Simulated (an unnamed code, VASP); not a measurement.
# MgS in VASP and in the unnamed code

```
CELL_PARAMETERS angstrom
0.00000 2.71755 2.60152
2.71755 0.00000 2.60152
2.71755 2.71755 0.00000
ATOMIC_POSITIONS crystal
Mg 0.00000 0.00000 0.00000
S 0.50000 0.50000 0.50000
```

Change from the starting cell: biaxial_xy strain +4.5%.

Alike in both runs: task single point; functional r2SCAN; k mesh 8 × 8 × 8; no spin polarisation.

```csv
,VASP,unnamed code
version,VASP 6.6.1,unnamed code
potentials or method,"VASP PAW PBE potentials, release 64 (Mg_sv, S)","plane waves, PAW"
plane-wave cutoff (eV),920,500
occupations,"gaussian, width 0.01 eV",fixed
valence electrons in the cell,16,16
```

The unnamed code gave:

* gap on the k mesh at the Fermi level (eV): 3.10
* pressure (GPa): -5.6
* traceless stress, the component that is largest in VASP (GPa): 1.96

Q: Which values does VASP return?

A: gap on the k mesh at the Fermi level (eV): 3.13; pressure (GPa): -5.6; traceless stress, the component that is largest in VASP (GPa): 2.00.

VASP's potentials were made for PBE, not for r2SCAN.
